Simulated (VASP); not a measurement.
# GaSb (F-43m) in VASP: single point with PBE+D3(BJ)

Aim: the single point of GaSb with PBE+D3(BJ).

All numbers are computed with VASP 6.6.1; they aren't measurements. Logs are shortened: lines on timing, memory, paths and dates and some standing lists are left out, and cuts for length are marked.

### 1 The cell of the first run

The structure is cubic, space group F-43m (No. 216). The conventional cell has a = 6.130 Å, b = 6.130 Å, c = 6.130 Å, α = 90.00°, β = 90.00°, γ = 90.00°. Within 3.5 Å of Ga (site symmetry -43m) lie 4 Sb at 2.65 Å. Within 3.5 Å of Sb (site symmetry -43m) lie 4 Ga at 2.65 Å.

### 2 Single point, PBE+D3(BJ)

File POSCAR:

```
GaSb
1.0
    0.0000000000      3.0648645837      3.0648645837
    3.0648645837      0.0000000000      3.0648645837
    3.0648645837      3.0648645837      0.0000000000
Ga Sb
1 1
Direct
    0.0000000000      0.0000000000      0.0000000000
    0.2500000000      0.2500000000      0.2500000000
```

File INCAR.step1:

```
SYSTEM = GaSb
PREC     = Accurate       ! precision mode
ENCUT    = 400            ! plane-wave cutoff, eV
EDIFF    = 1E-6           ! SCF threshold, eV
ISMEAR   = 0              ! smearing method
SIGMA    = 0.1            ! smearing width, eV
LREAL    = .False.        ! projectors in reciprocal space
LASPH    = .True.         ! aspherical terms in the spheres
NELM     = 120            ! most SCF steps
ALGO     = Normal         ! electronic algorithm
ISIF     = 2              ! what is computed and relaxed
LWAVE    = .False.        ! write WAVECAR
LCHARG   = .True.         ! write CHGCAR
GGA      = PE             ! functional
IVDW     = 12             ! dispersion correction
NBANDS   = 16             ! bands
GGA_COMPAT= .False.      
NEDOS    = 2001           ! points of the DOS
LORBIT   = 11             ! projections on sites
```

File KPOINTS.step1:

```
regular mesh
0
Gamma
  12 12 12
  0 0 0
```

File INCAR.step2:

```
SYSTEM = GaSb
PREC     = Accurate       ! precision mode
ENCUT    = 400            ! plane-wave cutoff, eV
EDIFF    = 1E-6           ! SCF threshold, eV
ISMEAR   = -5             ! smearing method
SIGMA    = 0.1            ! smearing width, eV
LREAL    = .False.        ! projectors in reciprocal space
LASPH    = .True.         ! aspherical terms in the spheres
NELM     = 120            ! most SCF steps
ALGO     = Normal         ! electronic algorithm
ISIF     = 2              ! what is computed and relaxed
LWAVE    = .False.        ! write WAVECAR
LCHARG   = .False.        ! write CHGCAR
GGA      = PE             ! functional
IVDW     = 12             ! dispersion correction
LORBIT   = 11             ! projections on sites
NBANDS   = 16             ! bands
NEDOS    = 2001           ! points of the DOS
ICHARG   = 11             ! starting density
GGA_COMPAT= .False.
```

File KPOINTS.step2:

```
regular mesh
0
Gamma
  18 18 18
  0 0 0
```

Potentials or basis: VASP PAW PBE potentials, release 64 (Ga_d, Sb).

Launch:

```bash
> cat potpaw_PBE.64/Ga_d/POTCAR potpaw_PBE.64/Sb/POTCAR > POTCAR
> cp INCAR.step1 INCAR
> cp KPOINTS.step1 KPOINTS
> mpirun -np 1 vasp_std > vasp.out
> cp INCAR.step2 INCAR
> cp KPOINTS.step2 KPOINTS
> mpirun -np 1 vasp_std > vasp.out
```

OUTCAR:

```text
SYSTEM = GaSb
   PREC = Accurate
   ENCUT = 400
   EDIFF = 1E-6
   ISMEAR = -5
   LREAL = .False.
   LASPH = .True.
   NELM = 120
   ISIF = 2
   GGA = PE
   IVDW = 12
   LORBIT = 11
   ICHARG = 11
 IVDW          = 12

 ion  position               nearest neighbor table
   1  0.000  0.000  0.000-   2 2.65   2 2.65   2 2.65   2 2.65
   2  0.250  0.250  0.250-   1 2.65   1 2.65   1 2.65   1 2.65

  LATTYP: Found a face centered cubic cell.
 ALAT       =     6.1297291674

  Lattice vectors:

 A1 = (   0.0000000000,   3.0648645837,   3.0648645837)
 A2 = (   3.0648645837,   0.0000000000,   3.0648645837)
 A3 = (   3.0648645837,   3.0648645837,   0.0000000000)

Analysis of symmetry for initial positions (statically):
=====================================================================
 Subroutine PRICEL returns:
 Original cell was already a primitive cell.

 Routine SETGRP: Setting up the symmetry group for a
 face centered cubic supercell.

 Subroutine GETGRP returns: Found 24 space group operations
 (whereof 24 operations were pure point group operations)
 out of a pool of 48 trial point group operations.

The static configuration has the point symmetry T_d .

Analysis of symmetry for dynamics (positions and initial velocities):
=====================================================================
 Subroutine PRICEL returns:
 Original cell was already a primitive cell.

 Routine SETGRP: Setting up the symmetry group for a
 face centered cubic supercell.

 Subroutine GETGRP returns: Found 24 space group operations
 (whereof 24 operations were pure point group operations)
 out of a pool of 48 trial point group operations.

The dynamic configuration has the point symmetry T_d .

 Subroutine INISYM returns: Found 24 space group operations
 (whereof 24 operations are pure point group operations),
 and found     1 'primitive' translations

----------------------------------------------------------------------------------------

                                     Primitive cell

  volume of cell :      57.5790

  direct lattice vectors                    reciprocal lattice vectors
     0.000000000  3.064864584  3.064864584    -0.163139345  0.163139345  0.163139345
     3.064864584  0.000000000  3.064864584     0.163139345 -0.163139345  0.163139345
     3.064864584  3.064864584  0.000000000     0.163139345  0.163139345 -0.163139345

  length of vectors
     4.334373061  4.334373061  4.334373061     0.282565634  0.282565634  0.282565634

  position of ions in fractional coordinates (direct lattice)
     0.000000000  0.000000000  0.000000000
     0.250000000  0.250000000  0.250000000

  ion indices of the primitive-cell ions
   primitive index   ion index
                 1           1
                 2           2

----------------------------------------------------------------------------------------

 KPOINTS: regular mesh

Automatic generation of k-mesh.
 Grid dimensions read from file:
 generate k-points for:   18   18   18

 Generating k-lattice:

  Cartesian coordinates                     Fractional coordinates (reciprocal lattice)
    -0.009063297  0.009063297  0.009063297     0.055555556  0.000000000  0.000000000
     0.009063297 -0.009063297  0.009063297     0.000000000  0.055555556  0.000000000
     0.009063297  0.009063297 -0.009063297     0.000000000  0.000000000  0.055555556

  Length of vectors
     0.015698091  0.015698091  0.015698091

  Shift w.r.t. Gamma in fractional coordinates (k-lattice)
     0.000000000  0.000000000  0.000000000

 TETIRR: Found    806 inequivalent tetrahedra from    34992

 Subroutine IBZKPT returns following result:
 ===========================================

 Found    195 irreducible k-points:

 Following reciprocal coordinates:
            Coordinates               Weight
  0.000000  0.000000  0.000000      1.000000
  0.055556  0.000000  0.000000      8.000000
  0.111111  0.000000  0.000000      8.000000
  0.166667  0.000000  0.000000      8.000000
  0.222222  0.000000  0.000000      8.000000
  0.277778  0.000000  0.000000      8.000000
[... 16 lines left out ...]
 -0.277778  0.055556  0.000000     24.000000
 -0.222222  0.055556  0.000000     24.000000
 [... further k-points ...]
   k-points           NKPTS =    195   k-points in BZ     NKDIM =    195   number of bands    NBANDS=     16
   number of dos      NEDOS =   2001   number of ions     NIONS =      2
   total plane-waves  NPLWV =  21952
   dimension x,y,z NGX =    28 NGY =   28 NGZ =   28
   dimension x,y,z NGXF=    56 NGYF=   56 NGZF=   56
   ions per type =               1   1
   NGX,Y,Z   is equivalent  to a cutoff of  10.74, 10.74, 10.74 a.u.
   NGXF,Y,Z  is equivalent  to a cutoff of  21.48, 21.48, 21.48 a.u.
 SYSTEM =  GaSb
   PREC   = accura    normal or accurate (medium, high low for compatibility)
   ISTART =      0    job   : 0-new  1-cont  2-samecut
   ICHARG =     11    charge: 1-file 2-atom 10-const
   ISPIN  =      1    spin polarized calculation?
   LNONCOLLINEAR =      F non collinear calculations
   LSORBIT =      F    spin-orbit coupling
   LASPH  =      T    aspherical Exc in radial PAW
   ENCUT  =  400.0 eV  29.40 Ry    5.42 a.u.   7.07  7.07  7.07*2*pi/ulx,y,z
   NELM   =    120;   NELMIN=  2; NELMDL=  0     # of ELM steps
   EDIFF  = 0.1E-05   stopping-criterion for ELM
   LREAL  =      F    real-space projection
   EDIFFG = 0.1E-04   stopping-criterion for IOM
   NSW    =      0    number of steps for IOM
   IBRION =     -1    ionic relax: 0-MD 1-quasi-New 2-CG
   NFREE  =      0    steps in history (QN), initial steepest desc. (CG)
   ISIF   =      2    stress and relaxation
   ISYM   =      2    0-nonsym 1-usesym 2-fastsym
   POTIM  = 0.5000    time-step for ionic-motion
   TEBEG  =    0.0;   TEEND  =   0.0 temperature during run
   PSTRESS=    0.0 pullay stress
   NELECT =      18.0000    total number of electrons
   NUPDOWN=      -1.0000    fix difference up-down
   EMIN   =  10.00;   EMAX   =-10.00  energy-range for DOS
   EFERMI =   0.00;   METHOD = LEGACY
   ISMEAR =    -5;   SIGMA  =   0.10  broadening in eV -4-tet -1-fermi 0-gaus
   EFERMI_NEDOS =   21; number of points for ismear=-14 and -15
   IALGO  =     38    algorithm
   IMIX   =      4    mixing-type and parameters
     AMIX     =   0.40;   BMIX     =  1.00
     AMIX_MAG =   1.60;   BMIX_MAG =  1.00
  volume/ion in A,a.u.               =      28.79       194.28
  Fermi-wavevector in a.u.,A,eV,Ry     =   1.111078  2.099632 16.796302  1.234493
  Thomas-Fermi vector in A             =   2.247637
   LORBIT       =     11    0 simple, 1 ext, 2 COOP (PROOUT), +10 PAW based schemes
   GGA     = PE    functional components
   LHFCALC =     F    Hartree Fock is set to
   AEXX    =    0.0000 exact exchange contribution
   IVDW    =    12    specifies the selected vdW correction
   LEPSILON=     F    determine dielectric tensor
   LRPA    =     F    only Hartree local field effects (RPA)
 non-spin polarized calculation
 Fermi weights with tetrahedron method with Bloechl corrections
  energy-cutoff  :      400.00
  volume of cell :       57.58
 maximum number of plane-waves:      1063

 number of electron      18.0000014 magnetization

 Free energy of the ion-electron system (eV)
  ---------------------------------------------------
  ext. energy  EPLUGINS =         0.00000000
  ---------------------------------------------------
  free energy    TOTEN  =        -7.35617906 eV

  energy without entropy =       -7.35617906  energy(sigma->0) =       -7.35617906

 E-fermi :   4.8114     XC(G=0):  -9.0645

 val. band max:        4.8106777500   @ k =   0.0000   0.0000   0.0000
 cond. band min:       4.8106782415   @ k =   0.0000   0.0000   0.0000
 fundamental gap:      0.0000004915
 Fermi energy:         4.8114201210

 k-point     1 :       0.0000    0.0000    0.0000
  band No.  band energies     occupation
      1     -10.2098      2.00000
      2     -10.2098      2.00000
      3     -10.2098      2.00000
      4     -10.1601      2.00000
      5     -10.1601      2.00000
      6      -6.6266      2.00000
[... 8 lines left out ...]
     15      13.3920      0.00000
     16      13.3921      0.00000

 k-point     2 :       0.0556    0.0000    0.0000
  band No.  band energies     occupation
      1     -10.2105      2.00000
      2     -10.2094      2.00000
      3     -10.2094      2.00000
      4     -10.1601      2.00000
      5     -10.1601      2.00000
      6      -6.5950      2.00000
[... 8 lines left out ...]
     15      13.0967      0.00000
     16      13.0967      0.00000

 k-point     3 :       0.1111    0.0000    0.0000
  band No.  band energies     occupation
      1     -10.2129      2.00000
      2     -10.2083      2.00000
      3     -10.2083      2.00000
      4     -10.1603      2.00000
      5     -10.1603      2.00000
      6      -6.5008      2.00000
[... 8 lines left out ...]
     15      12.6891      0.00000
     16      12.6891      0.00000

 k-point     4 :       0.1667    0.0000    0.0000
  band No.  band energies     occupation
      1     -10.2166      2.00000
      2     -10.2067      2.00000
      3     -10.2067      2.00000
      4     -10.1604      2.00000
      5     -10.1604      2.00000
      6      -6.3468      2.00000
[... 8 lines left out ...]
     15      12.4120      0.00000
     16      12.4120      0.00000
[... 324 lines left out ...]
 k-point    22 :      -0.3333    0.0556    0.0000
  band No.  band energies     occupation
      1     -10.2319      2.00000
      2     -10.2009      2.00000
      3     -10.2003      2.00000
      4     -10.1610      2.00000
      5     -10.1601      2.00000
      6      -5.4806      2.00000
[... 8 lines left out ...]
     15      12.6615      0.00000
     16      13.7938      0.00000

 k-point    23 :      -0.2778    0.0556    0.0000
  band No.  band energies     occupation
      1     -10.2279      2.00000
      2     -10.2026      2.00000
      3     -10.2017      2.00000
      4     -10.1613      2.00000
      5     -10.1602      2.00000
      6      -5.7655      2.00000
[... 8 lines left out ...]
     15      12.2086      0.00000
     16      13.2530      0.00000

 k-point    24 :      -0.2222    0.0556    0.0000
  band No.  band energies     occupation
      1     -10.2234      2.00000
      2     -10.2044      2.00000
      3     -10.2034      2.00000
      4     -10.1612      2.00000
      5     -10.1602      2.00000
      6      -6.0309      2.00000
[... 8 lines left out ...]
     15      12.1131      0.00000
     16      12.9137      0.00000

 [... further k-points ...]

------------------------ aborting loop because EDIFF is reached ----------------------------------------

 Edisp (eV)   -0.66079

 E8    (eV) :    -0.3099

  FORCE on cell =-STRESS in cart. coord.  units (eV):
  Direction    XX          YY          ZZ          XY          YZ          ZX
  --------------------------------------------------------------------------------------
  -------------------------------------------------------------------------------------
  Total      -0.06880    -0.06880    -0.06880    -0.00000     0.00000     0.00000
  in kB      -1.91440    -1.91440    -1.91440    -0.00000     0.00000     0.00000
  external pressure =       -1.91 kB  Pullay stress =        0.00 kB

 VOLUME and BASIS-vectors are now :
 -----------------------------------------------------------------------------
  energy-cutoff  :      400.00
  volume of cell :       57.58
      direct lattice vectors                 reciprocal lattice vectors
     0.000000000  3.064864584  3.064864584    -0.163139345  0.163139345  0.163139345
     3.064864584  0.000000000  3.064864584     0.163139345 -0.163139345  0.163139345
     3.064864584  3.064864584  0.000000000     0.163139345  0.163139345 -0.163139345

 POSITION                                       TOTAL-FORCE (eV/Angst)
 -----------------------------------------------------------------------------------
      0.00000      0.00000      0.00000         0.000000     -0.000000      0.000000
      1.53243      1.53243      1.53243        -0.000000      0.000000     -0.000000
 -----------------------------------------------------------------------------------
    total drift:                                0.000001      0.000001      0.000001

  FREE ENERGIE OF THE ION-ELECTRON SYSTEM (eV)
  ---------------------------------------------------
  free  energy   TOTEN  =        -8.0169672697 eV

  energy  without entropy=       -8.0169672697  energy(sigma->0) =       -8.01696727

 total charge

# of ion       s       p       d       tot
------------------------------------------
    1        0.910   0.761   9.962  11.632
    2        1.130   1.337   0.027   2.494
--------------------------------------------------
tot          2.040   2.097   9.989  14.126
```

Wall time 86 s (1 thread of Intel Xeon (Emerald Rapids), shared host); peak memory 0.25 GiB.

What came out:

```
Valence electrons inside the program's atomic spheres : Ga 11.63; Sb 2.49
Dispersion energy per atom                            : -0.330 eV
```

Levels at points of the mesh, in eV from the Fermi level:
```
           k point  band 5  band 6  band 7  band 8  band 9  band 10  band 11  band 12  band 13  band 14
(0.00, 0.00, 0.00)  -14.97  -11.44   -0.01    0.00    0.00     0.00     2.78     2.78     2.78     5.80
(0.50, 0.00, 0.00)  -14.97   -9.83   -6.34   -1.15   -1.15     0.39     3.75     3.75     6.47     9.32
(0.50, 0.50, 0.00)  -14.97   -9.01   -6.79   -2.55   -2.55     0.91     1.26     8.64     8.64    10.01
```

Caveat: spin-orbit coupling is left out, which moves the levels of the heavy elements.
